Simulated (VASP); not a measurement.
# Sr (P6_3/mmc) in VASP: further runs, part 2 of 2

VASP 6.6.1. Earlier steps stand in the parts before.

## Step 4: Single point, PBEsol (strain -0.080 along x and y, +0.000 along z)

INCAR reads:

```
PREC = Accurate ; ENCUT = 520
EDIFF = 1E-6 ; ISMEAR = 0
SIGMA = 0.15 ; LREAL = False
LASPH = True ; NELM = 60
ALGO = Fast ; ISIF = 2
LWAVE = False ; LCHARG = False
GGA = PS ; NBANDS = 17
```

KPOINTS reads:

```
Automatic mesh
0
Gamma
  12 12 8
```

POSCAR reads:

```
Sr
1.0
    3.9652002030      0.0000000000      0.0000000000
   -1.9826001015      3.4339641069      0.0000000000
    0.0000000000      0.0000000000      7.0500000000
Sr
2
Direct
    0.3333333333      0.6666666667      0.2500000000
    0.6666666667      0.3333333333      0.7500000000
```

Potentials or basis: VASP PAW PBE potentials, release 64 (Sr_sv).

On the command line:

```sh
cat potpaw_PBE.64/Sr_sv/POTCAR > POTCAR
mpirun -np 1 vasp_std > vasp.out
```

OUTCAR:

```text
PREC = Accurate
   ENCUT = 520
   EDIFF = 1E-6
   ISMEAR = 0
   LREAL = False
   LASPH = True
   NELM = 60
   ISIF = 2
   GGA = PS

 ion  position               nearest neighbor table
   1  0.333  0.667  0.250-   2 4.20   2 4.20   2 4.20   2 4.20   2 4.20   2 4.20
   2  0.667  0.333  0.750-   1 4.20   1 4.20   1 4.20   1 4.20   1 4.20   1 4.20

  LATTYP: Found a hexagonal cell.
 ALAT       =     3.9652002030
 C/A-ratio  =     1.7779682334

  Lattice vectors:

[... 670 lines left out ...]

------------------------ aborting loop because EDIFF is reached ----------------------------------------

  FORCE on cell =-STRESS in cart. coord.  units (eV):
  Direction    XX          YY          ZZ          XY          YZ          ZX
  --------------------------------------------------------------------------------------
  -------------------------------------------------------------------------------------
  Total        1.2409151      1.2409151     -0.2333228      0.0000000     -0.0000000     -0.0000000
  in kB       20.7110767     20.7110767     -3.8941961      0.0000000     -0.0000000     -0.0000000
  external PRESSURE =      12.5093191 kB  Pullay stress =       0.0000000 kB

 VOLUME and BASIS-vectors are now :
 -----------------------------------------------------------------------------
  energy-cutoff  :      520.00
  volume of cell :       96.00
      direct lattice vectors                 reciprocal lattice vectors
     3.965200203  0.000000000  0.000000000     0.252194076  0.145604317  0.000000000
    -1.982600102  3.433964107  0.000000000     0.000000000  0.291208635  0.000000000
     0.000000000  0.000000000  7.050000000     0.000000000  0.000000000  0.141843972

 POSITION                                       TOTAL-FORCE (eV/Angst)
 -----------------------------------------------------------------------------------
     -0.00000      2.28931      1.76250         0.000000     -0.000000      0.000000
      1.98260      1.14465      5.28750        -0.000000      0.000000      0.000000
 -----------------------------------------------------------------------------------
    total drift:                               -0.000000      0.000000     -0.000000

  FREE ENERGIE OF THE ION-ELECTRON SYSTEM (eV)
  ---------------------------------------------------
  free  energy   TOTEN  =        -3.6153493189 eV

  energy  without entropy=       -3.5869968001  energy(sigma->0) =       -3.60117306
```

OSZICAR:

```text
N       E                     dE             d eps       ncg     rms          rms(c)
DAV:   1     0.103467328403E+03    0.10347E+03   -0.95375E+03  3230   0.101E+03
DAV:   2     0.438199478233E+01   -0.99085E+02   -0.97588E+02  4148   0.230E+02
DAV:   3    -0.350231361688E+01   -0.78843E+01   -0.78588E+01  6054   0.458E+01
DAV:   4    -0.362848142353E+01   -0.12617E+00   -0.12604E+00  4182   0.565E+00
DAV:   5    -0.363182810802E+01   -0.33467E-02   -0.33458E-02  5270   0.645E-01    0.182E+01
RMM:   6    -0.362114445530E+01    0.10684E-01   -0.99286E-03  3475   0.108E+00    0.105E+01
RMM:   7    -0.361448496163E+01    0.66595E-02   -0.23612E-02  3914   0.161E+00    0.316E-01
RMM:   8    -0.361514123116E+01   -0.65627E-03   -0.83981E-03  4536   0.400E-01    0.143E-01
RMM:   9    -0.361528794247E+01   -0.14671E-03   -0.13213E-03  5322   0.127E-01    0.132E-01
RMM:  10    -0.361533570201E+01   -0.47760E-04   -0.46790E-04  5076   0.805E-02    0.185E-01
RMM:  11    -0.361534848629E+01   -0.12784E-04   -0.69604E-05  4779   0.516E-02    0.235E-02
RMM:  12    -0.361534856929E+01   -0.82997E-07   -0.42490E-05  4898   0.208E-02    0.168E-02
RMM:  13    -0.361534931886E+01   -0.74957E-06   -0.81192E-06  4118   0.935E-03
   1 F= -.36153493E+01 E0= -.36011731E+01  d E =-.283525E-01
```

stdout:

```text
POSCAR found type information on POSCAR Sr
 POSCAR found :  1 types and       2 ions
 scaLAPACK will be used
 -----------------------------------------------------------------------------
|                                                                             |
|                                                                             |
|     You enforced a specific xc type in the INCAR file but a different       |
|     I HOPE YOU KNOW WHAT YOU ARE DOING!                                     |
|                                                                             |
 -----------------------------------------------------------------------------

 LDA part: xc-table for (Slater+PW92), standard interpolation
 POSCAR, INCAR and KPOINTS ok, starting setup
 FFT: planning ... GRIDC
 FFT: planning ... GRID_SOFT
 FFT: planning ... GRID
 WAVECAR not read
 entering main loop
```

Run time: 4.5 min. Hardware: 1 thread of Intel Xeon 8259CL, shared host; peak memory 0.3 GiB.

Results:

```yaml
Free_energy: -3.6153 eV
Pressure: 1.3 GPa
Band_gap_on_the_k_mesh: zero (bands 10 and 11 overlap by 0.39 eV)
```

Stress tensor (GPa, compression positive):
```
 2.07  0.00  0.00
 0.00  2.07  0.00
 0.00  0.00 -0.39
```

Levels at points of the mesh, in eV from the Fermi level:
| k point | band 8 | band 9 | band 10 | band 11 | band 12 | band 13 |
| --- | --- | --- | --- | --- | --- | --- |
| (0.00, 0.00, 0.00) | -18.11 | -3.83 | -1.43 | -0.02 | 1.98 | 2.57 |
| (0.50, 0.00, 0.00) | -18.17 | -1.00 | -0.44 | -0.08 | 0.39 | 1.30 |
| (0.00, 0.00, 0.50) | -18.12 | -2.89 | -2.89 | 1.05 | 1.05 | 2.61 |
| (0.50, 0.00, 0.50) | -18.19 | -0.85 | -0.85 | 0.44 | 0.44 | 1.36 |

Caveat: the cell differs from its parent crystal (strain -0.080 along x and y, +0.000 along z); the PAW data sets were made with another functional, which shifts forces and pressure a little.

## Step 5: Single point, PBEsol (strain -0.040 along x and y, -0.080 along z)

INCAR reads:

```
PREC     = Accurate       # precision mode
ENCUT    = 520            # plane-wave cutoff, eV
EDIFF    = 1E-7           # SCF threshold, eV
ISMEAR   = 0              # smearing method
SIGMA    = 0.15           # smearing width, eV
LREAL    = False          # projectors in reciprocal space
LASPH    = True           # aspherical terms in the spheres
NELM     = 100            # most SCF steps
ALGO     = Fast           # electronic algorithm
ISIF     = 2              # what is computed and relaxed
LWAVE    = False          # write WAVECAR
LCHARG   = True           # write CHGCAR
GGA      = PS             # functional
LELF     = True           # ELF
LVHAR    = True         
NBANDS   = 17             # bands
```

KPOINTS reads:

```
regular mesh
0
Gamma
  12 12 8
```

POSCAR reads:

```
Sr
1.0
    4.1376002118      0.0000000000      0.0000000000
   -2.0688001059      3.5832668942      0.0000000000
    0.0000000000      0.0000000000      6.4860000000
Sr
2
Direct
    0.3333333333      0.6666666667      0.2500000000
    0.6666666667      0.3333333333      0.7500000000
```

On the command line:

```sh
cat potpaw_PBE.64/Sr_sv/POTCAR > POTCAR
mpirun -np 1 vasp_std > vasp.out
```

Run time: 4.3 min. Hardware: 1 thread of Intel Xeon 8259CL, shared host; peak memory 0.3 GiB.

The run converged. Its results:

```
Free energy            : -3.6410 eV
Pressure               : 1.2 GPa
Band gap on the k mesh : zero (bands 10 and 11 overlap by 0.25 eV)
```

Stress tensor (GPa, compression positive):
```
0.80 0.00 0.00
0.00 0.80 0.00
0.00 0.00 2.12
```

Levels at points of the mesh, in eV from the Fermi level:
```
           k point  band 7  band 8  band 9  band 10  band 11  band 12  band 13  band 14
(0.00, 0.00, 0.00)  -18.15  -18.14   -3.87    -1.13     0.46     2.36     2.36     2.66
(0.50, 0.00, 0.00)  -18.23  -18.18   -1.20    -0.55    -0.01     0.15     1.57     2.14
(0.00, 0.00, 0.50)  -18.18  -18.18   -2.74    -2.74     1.47     1.47     2.31     2.31
(0.50, 0.00, 0.50)  -18.22  -18.22   -0.92    -0.92     0.38     0.38     1.44     1.44
```

Caveat: the cell differs from its parent crystal (strain -0.040 along x and y, -0.080 along z); the PAW data sets were made with another functional, which shifts forces and pressure a little.

## Step 6: Single point, PBEsol (strain -0.080 along x and y, +0.040 along z)

INCAR reads:

```
PREC = Accurate
ENCUT = 520
EDIFF = 1E-7
ISMEAR = 0
SIGMA = 0.15
LREAL = F
LASPH = T
NELM = 100
ALGO = Fast
ISIF = 2
LWAVE = F
LCHARG = F
GGA = PS
NBANDS = 17
```

KPOINTS is that of step 5.

POSCAR reads:

```
Sr
1.0
    3.9652002030      0.0000000000      0.0000000000
   -1.9826001015      3.4339641069      0.0000000000
    0.0000000000      0.0000000000      7.3320000000
Sr
2
Direct
    0.3333333333      0.6666666667      0.2500000000
    0.6666666667      0.3333333333      0.7500000000
```

Potentials or basis: VASP PAW PBE potentials, release 64 (Sr_sv).

On the command line:

```sh
cat potpaw_PBE.64/Sr_sv/POTCAR > POTCAR
mpirun -np 1 vasp_std > vasp.out
```

Run time: 5.2 min. Hardware: 1 thread of Intel Xeon 8259CL, shared host; peak memory 0.31 GiB.

Results (log left out):

- Free energy: -3.5914 eV
- Pressure: 0.8 GPa
- Band gap on the k mesh: zero (bands 10 and 11 overlap by 0.55 eV)

Stress tensor (GPa, compression positive):
```
 1.97  0.00  0.00
 0.00  1.97  0.00
 0.00  0.00 -1.59
```

Levels at points of the mesh, in eV from the Fermi level:
```
           k point  band 8  band 9  band 10  band 11  band 12  band 13
(0.00, 0.00, 0.00)  -18.18   -3.75    -1.52    -0.18     1.76     2.58
(0.50, 0.00, 0.00)  -18.23   -0.93    -0.41    -0.03     0.45     1.22
(0.00, 0.00, 0.50)  -18.19   -2.90    -2.90     0.91     0.91     2.64
(0.50, 0.00, 0.50)  -18.26   -0.79    -0.79     0.44     0.44     1.31
```

Caveat: the cell differs from its parent crystal (strain -0.080 along x and y, +0.040 along z); the PAW data sets were made with another functional, which shifts forces and pressure a little.

## Step 7: Overview

```csv
cell,further INCAR settings,gap on the mesh (eV),pressure (GPa)
"a = 3.965, b = 3.965, c = 6.486 Å, angles 90.0, 90.0, 120.0°, 2 atoms",ALGO = Fast; EDIFF = 1e-06; NBANDS = 17,none,2.7
"a = 3.965, b = 3.965, c = 6.768 Å, angles 90.0, 90.0, 120.0°, 2 atoms",ALGO = Fast; EDIFF = 1e-06; NBANDS = 17,none,1.8
"a = 3.965, b = 3.965, c = 7.050 Å, angles 90.0, 90.0, 120.0°, 2 atoms",ALGO = Fast; EDIFF = 1e-06; NBANDS = 17,none,1.3
"a = 4.138, b = 4.138, c = 6.486 Å, angles 90.0, 90.0, 120.0°, 2 atoms",ALGO = Fast; EDIFF = 1e-07; NBANDS = 17,none,1.2
"a = 3.965, b = 3.965, c = 7.332 Å, angles 90.0, 90.0, 120.0°, 2 atoms",ALGO = Fast; EDIFF = 1e-07; NBANDS = 17,none,0.8
```

Alike in all rows: task single point; level PBEsol; potentials or basis VASP PAW PBE potentials, release 64 (Sr_sv); no spin polarisation; k mesh 12 × 12 × 8; cutoff (eV) 520; smearing gaussian 0.15 eV.

Caveats: the PAW data sets were made with another functional, which shifts forces and pressure a little.

Total energies depend on the potentials used, so only differences within one code and one set of settings carry meaning.
